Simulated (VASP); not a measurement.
# Hg2I3 (a cell with a defect) in VASP: molecular dynamics with PBE

Aim: the molecular dynamics of Hg2I3 (a cell with a defect) with PBE.

All numbers are computed with VASP 6.6.1; they aren't measurements. Logs are shortened: lines on timing, memory, paths and dates and some standing lists are left out, and cuts for length are marked.

### Step 1. The cell of the first run

The cell holds a defect, 5 atoms: a = 4.400 Å, b = 4.338 Å, c = 12.420 Å, α = 90.16°, β = 89.77°, γ = 90.43°.

### Step 2. Molecular dynamics, PBE, collinear spin, ferromagnetic start

INCAR

```
PREC     = Accurate       # precision mode
ENCUT    = 520            # plane-wave cutoff, eV
EDIFF    = 1E-5           # SCF threshold, eV
ISMEAR   = 1              # smearing method
SIGMA    = 0.001          # smearing width, eV
LREAL    = False          # projectors in reciprocal space
LASPH    = True           # aspherical terms in the spheres
NELM     = 150            # most SCF steps
ALGO     = Normal         # electronic algorithm
ISIF     = 2              # what is computed and relaxed
LWAVE    = False          # write WAVECAR
LCHARG   = False          # write CHGCAR
ISPIN    = 2              # spin polarisation
MAGMOM   = 0.2 0.2 0.2 0.2 0.2 # initial moments
LORBIT   = 11             # projections on sites
GGA      = PE             # functional
ISYM     = 0            
IBRION   = 0              # ionic algorithm
NSW      = 20             # ionic steps
POTIM    = 2.0            # step
TEBEG    = 2000.0       
TEEND    = 2000.0       
NELMIN   = 4            
RANDOM_SEED= 149831 0 0   
MDALGO   = 1            
ANDERSEN_PROB= 0.0
```

KPOINTS

```
Automatic mesh
0
Gamma
  3 3 2
```

POSCAR

```
Hg2I3
1.0
    4.3998870000     -0.0163960000      0.0089750000
   -0.0163960000      4.3383470000     -0.0061190000
    0.0254620000     -0.0173600000     12.4198070000
Hg I
2 3
Direct
    0.9676380000      0.0428790000      0.9851910000
    0.5021740000      0.4929870000      0.4763970000
    0.0233900000      0.4482950000      0.1504170000
    0.5291980000      0.0043990000      0.3893130000
    0.5156070000      0.9567790000      0.8584050000
```

Potentials or basis: VASP PAW PBE potentials, release 64 (Hg, I).

Started as:

```bash
> cat potpaw_PBE.64/Hg/POTCAR potpaw_PBE.64/I/POTCAR > POTCAR
> mpirun -np 1 vasp_std > vasp.out
```

OUTCAR:

```text
PREC = Accurate
   ENCUT = 520
   EDIFF = 1E-5
   ISMEAR = 1
   LREAL = False
   LASPH = True
   NELM = 150
   ISIF = 2
   ISPIN = 2
   LORBIT = 11
   GGA = PE
   ISYM = 0
   IBRION = 0
   NSW = 20
   POTIM = 2.0
   TEBEG = 2000.0
   NELMIN = 4

 ion  position               nearest neighbor table
   1  0.968  0.043  0.985-   5 2.57   3 2.71   5 2.90   3 3.31
   2  0.502  0.493  0.476-   4 2.38   4 2.47
   3  0.023  0.448  0.150-   1 2.71   1 3.31
   4  0.529  0.004  0.389-   2 2.38   2 2.47
   5  0.516  0.957  0.858-   1 2.57   1 2.90

IMPORTANT INFORMATION: All symmetrisations will be switched off!
NOSYMM: (Re-)initialisation of all symmetry stuff for point group C_1.

----------------------------------------------------------------------------------------

                                     Primitive cell

  volume of cell :     237.0674

  direct lattice vectors                    reciprocal lattice vectors
     4.399887000 -0.016396000  0.008975000     0.227282711  0.000858318 -0.000464755
    -0.016396000  4.338347000 -0.006119000     0.000858318  0.230506235  0.000320434
     0.025462000 -0.017360000 12.419807000    -0.000163820  0.000112946  0.080517043

  length of vectors
     4.399926703  4.338382298 12.419845233     0.227284807  0.230508056  0.080517289

  position of ions in fractional coordinates (direct lattice)
     0.967638000  0.042879000  0.985191000
     0.502174000  0.492987000  0.476397000
     0.023390000  0.448295000  0.150417000
     0.529198000  0.004399000  0.389313000
     0.515607000  0.956779000  0.858405000

  ion indices of the primitive-cell ions
   primitive index   ion index
                 1           1
                 2           2
                 3           3
                 4           4
                 5           5

----------------------------------------------------------------------------------------

 KPOINTS: Automatic mesh

Automatic generation of k-mesh.
 Grid dimensions read from file:
 generate k-points for:    3    3    2

 Generating k-lattice:

  Cartesian coordinates                     Fractional coordinates (reciprocal lattice)
     0.075760904  0.000286106 -0.000154918     0.333333333  0.000000000  0.000000000
     0.000286106  0.076835412  0.000106811    -0.000000000  0.333333333  0.000000000
    -0.000081910  0.000056473  0.040258521     0.000000000  0.000000000  0.500000000

  Length of vectors
     0.075761602  0.076836019  0.040258644

  Shift w.r.t. Gamma in fractional coordinates (k-lattice)
     0.000000000  0.000000000  0.000000000

 Subroutine IBZKPT returns following result:
 ===========================================

 Found     10 irreducible k-points:

 Following reciprocal coordinates:
            Coordinates               Weight
  0.000000  0.000000  0.000000      1.000000
  0.333333  0.000000  0.000000      2.000000
  0.000000  0.333333  0.000000      2.000000
  0.333333  0.333333  0.000000      2.000000
 -0.333333  0.333333  0.000000      2.000000
 -0.000000  0.000000  0.500000      1.000000
  0.333333  0.000000  0.500000      2.000000
 -0.000000  0.333333  0.500000      2.000000
  0.333333  0.333333  0.500000      2.000000
 -0.333333  0.333333  0.500000      2.000000
   k-points           NKPTS =     10   k-points in BZ     NKDIM =     10   number of bands    NBANDS=     28
   number of dos      NEDOS =    301   number of ions     NIONS =      5
   total plane-waves  NPLWV = 110592
   dimension x,y,z NGX =    36 NGY =   32 NGZ =   96
   dimension x,y,z NGXF=    72 NGYF=   64 NGZF=  192
   ions per type =               2   3
   NGX,Y,Z   is equivalent  to a cutoff of  13.60, 12.26, 12.85 a.u.
   NGXF,Y,Z  is equivalent  to a cutoff of  27.20, 24.52, 25.70 a.u.
 SYSTEM =  unknown system
   PREC   = accura    normal or accurate (medium, high low for compatibility)
   ISTART =      0    job   : 0-new  1-cont  2-samecut
   ICHARG =      2    charge: 1-file 2-atom 10-const
   ISPIN  =      2    spin polarized calculation?
   LNONCOLLINEAR =      F non collinear calculations
   LSORBIT =      F    spin-orbit coupling
   LASPH  =      T    aspherical Exc in radial PAW
   ENCUT  =  520.0 eV  38.22 Ry    6.18 a.u.   8.18  8.07 23.09*2*pi/ulx,y,z
   NELM   =    150;   NELMIN=  4; NELMDL= -5     # of ELM steps
   EDIFF  = 0.1E-04   stopping-criterion for ELM
   LREAL  =      F    real-space projection
   EDIFFG = 0.1E-03   stopping-criterion for IOM
   NSW    =     20    number of steps for IOM
   IBRION =      0    ionic relax: 0-MD 1-quasi-New 2-CG
   NFREE  =      0    steps in history (QN), initial steepest desc. (CG)
   ISIF   =      2    stress and relaxation
   ISYM   =      0    0-nonsym 1-usesym 2-fastsym
   POTIM  = 2.0000    time-step for ionic-motion
   TEBEG  = 2000.0;   TEEND  =2000.0 temperature during run
   PSTRESS=    0.0 pullay stress
   NELECT =      45.0000    total number of electrons
   NUPDOWN=      -1.0000    fix difference up-down
   EMIN   =  10.00;   EMAX   =-10.00  energy-range for DOS
   EFERMI =   0.00;   METHOD = LEGACY
   ISMEAR =     1;   SIGMA  =   0.00  broadening in eV -4-tet -1-fermi 0-gaus
   EFERMI_NEDOS =   21; number of points for ismear=-14 and -15
   IALGO  =     38    algorithm
   IMIX   =      4    mixing-type and parameters
     AMIX     =   0.40;   BMIX     =  1.00
     AMIX_MAG =   1.60;   BMIX_MAG =  1.00
  volume/ion in A,a.u.               =      47.41       319.96
  Fermi-wavevector in a.u.,A,eV,Ry     =   0.940853  1.777954 12.043933  0.885204
  Thomas-Fermi vector in A             =   2.068306
   LORBIT       =     11    0 simple, 1 ext, 2 COOP (PROOUT), +10 PAW based schemes
   GGA     = PE    functional components
   LHFCALC =     F    Hartree Fock is set to
   AEXX    =    0.0000 exact exchange contribution
   IVDW    =     0    specifies the selected vdW correction
   LEPSILON=     F    determine dielectric tensor
   LRPA    =     F    only Hartree local field effects (RPA)
 molecular dynamics for ions
 spin polarized calculation
 Methfessel and Paxton  Order N= 1 SIGMA  =   0.00
  energy-cutoff  :      520.00
  volume of cell :      237.07
 maximum number of plane-waves:      6397
 NGX is ok and might be reduce to    36
   NGX = 17   NGY = 17   NGZ = 47

--------------------------------------- Ionic step        1  -------------------------------------------

 number of electron      45.0000001 magnetization       0.1112405

 Free energy of the ion-electron system (eV)
  ---------------------------------------------------
  ext. energy  EPLUGINS =         0.00000000
  ---------------------------------------------------
  free energy    TOTEN  =        -3.17793295 eV

  energy without entropy =       -3.17793617  energy(sigma->0) =       -3.17793402

------------------------ aborting loop because EDIFF is reached ----------------------------------------

  FORCE on cell =-STRESS in cart. coord.  units (eV):
  Direction    XX          YY          ZZ          XY          YZ          ZX
  --------------------------------------------------------------------------------------
  -------------------------------------------------------------------------------------
  Total        4.1268266     22.7479593      6.4892103      0.3478528      2.7096880      1.5118816
  in kB       27.8904121    153.7379723     43.8561551      2.3509005     18.3129367     10.2177784
  external PRESSURE =      75.1615132 kB  Pullay stress =       0.0000000 kB
[... 124 lines left out ...]
  ENERGY OF THE ELECTRON-ION-THERMOSTAT SYSTEM (eV)
  ---------------------------------------------------
% ion-electron   TOTEN  =        -3.261476  see above
  kinetic energy EKIN   =         1.136611
  kin. lattice  EKIN_LAT=         0.000000  (temperature 2198.29 K)
  nose potential ES     =         0.000000
  nose kinetic   EPS    =         0.000000
  ---------------------------------------------------
  total energy   ETOTAL =        -2.124865 eV

[... ionic steps 4 to 17 ...]

--------------------------------------- Ionic step       18  -------------------------------------------

 number of electron      45.0000000 magnetization      -0.5555479

------------------------ aborting loop because EDIFF is reached ----------------------------------------

  FORCE on cell =-STRESS in cart. coord.  units (eV):
  Direction    XX          YY          ZZ          XY          YZ          ZX
  --------------------------------------------------------------------------------------
  -------------------------------------------------------------------------------------
  Total        6.1924200      7.4736852      4.3136104      0.4453036     -1.8805440      0.2527837
  in kB       41.8503513     50.5095511     29.1527564      3.0095037    -12.7093167      1.7083930
  external PRESSURE =      40.5042196 kB  Pullay stress =       0.0000000 kB
[... 75 lines left out ...]
  ENERGY OF THE ELECTRON-ION-THERMOSTAT SYSTEM (eV)
  ---------------------------------------------------
% ion-electron   TOTEN  =        -4.303845  see above
  kinetic energy EKIN   =         2.174277
  kin. lattice  EKIN_LAT=         0.000000  (temperature 4205.21 K)
  nose potential ES     =         0.000000
  nose kinetic   EPS    =         0.000000
  ---------------------------------------------------
  total energy   ETOTAL =        -2.129569 eV

--------------------------------------- Ionic step       20  -------------------------------------------

 number of electron      45.0000003 magnetization      -0.5555997

 Free energy of the ion-electron system (eV)
  ---------------------------------------------------
  ext. energy  EPLUGINS =         0.00000000
  ---------------------------------------------------
  free energy    TOTEN  =        -4.36985786 eV

  energy without entropy =       -4.36985786  energy(sigma->0) =       -4.36985786

 E-fermi :   1.3845     XC(G=0):  -7.1814

 val. band max:        1.3791178197   @ k =  -0.0000   0.0000   0.5000
 cond. band min:       1.3953124116   @ k =   0.0000   0.3333   0.0000
 fundamental gap:      0.0161945919
 Fermi energy:         1.3844888188

 spin component 1

 k-point     1 :       0.0000    0.0000    0.0000
  band No.  band energies     occupation
      1     -12.6435      1.00000
      2     -12.0994      1.00000
      3     -11.0283      1.00000
      4      -6.7950      1.00000
      5      -6.3539      1.00000
      6      -6.0391      1.00000
[... 299 lines left out ...]
     27       5.5309      0.00000
     28       6.1112      0.00000
 Fermi energy:         1.3844888188

 spin component 2

 k-point     1 :       0.0000    0.0000    0.0000
  band No.  band energies     occupation
      1     -12.6428      1.00000
      2     -12.2232      1.00000
      3     -11.0334      1.00000
      4      -6.7938      1.00000
      5      -6.3520      1.00000
      6      -6.1036      1.00000
[... 337 lines left out ...]
  ENERGY OF THE ELECTRON-ION-THERMOSTAT SYSTEM (eV)
  ---------------------------------------------------
% ion-electron   TOTEN  =        -4.369858  see above
  kinetic energy EKIN   =         2.240262
  kin. lattice  EKIN_LAT=         0.000000  (temperature 4332.83 K)
  nose potential ES     =         0.000000
  nose kinetic   EPS    =         0.000000
  ---------------------------------------------------
  total energy   ETOTAL =        -2.129596 eV

 total charge

# of ion       s       p       d       tot
------------------------------------------
    1        0.712   0.364   9.405  10.481
    2        0.872   0.244   9.377  10.494
    3        1.519   2.722   0.011   4.252
    4        1.528   2.729   0.034   4.291
    5        1.513   2.775   0.032   4.319
--------------------------------------------------
tot          6.145   8.834  18.858  33.837

 magnetization (x)

# of ion       s       p       d       tot
------------------------------------------
    1        0.004  -0.001  -0.000   0.003
    2       -0.130  -0.038  -0.004  -0.173
    3       -0.000  -0.001  -0.000  -0.001
    4       -0.004  -0.127  -0.003  -0.134
    5        0.001  -0.002   0.000  -0.001
--------------------------------------------------
tot         -0.130  -0.167  -0.008  -0.305
```

It took 46 min on 1 thread of AMD EPYC 7R43 (Zen 3), shared host; peak memory 0.57 GiB.

What came out:

```
Valence electrons inside the program's atomic spheres : Hg 10.48, 10.49; I 4.25, 4.29, 4.32
```

Step by step:
```tsv
step	potential energy change (eV)	largest force (eV/Å)	pressure (GPa)	volume (Å³)	temperature (K)
1	0.0000	4.1430	7.52	237.07	2037
2	-0.0412	3.9565	7.41	237.07	2116
3	-0.0835	3.7990	7.28	237.07	2198
4	-0.1307	3.8282	6.97	237.07	2284
5	-0.1749	3.7475	6.85	237.07	2376
6	-0.2242	3.7533	6.62	237.07	2473
7	-0.2768	3.6149	6.54	237.07	2573
8	-0.3370	3.7997	6.04	237.07	2681
9	-0.3992	3.7365	5.88	237.07	2801
10	-0.4561	3.6733	5.71	237.07	2927
11	-0.5327	3.5880	5.53	237.07	3059
12	-0.5953	3.4978	5.34	237.07	3197
13	-0.6689	3.3821	5.14	237.07	3339
14	-0.7534	3.2374	4.94	237.07	3485
15	-0.8300	3.0821	4.72	237.07	3633
16	-0.9066	2.9068	4.50	237.07	3781
17	-0.9822	2.7166	4.28	237.07	3927
18	-1.0557	2.5150	4.05	237.07	4069
19	-1.1259	2.4200	3.83	237.07	4205
20	-1.1919	2.3723	3.61	237.07	4333
```

Caveat: the k points lie up to 0.48 Å⁻¹ apart; spin-orbit coupling is left out, which moves the levels of the heavy elements.
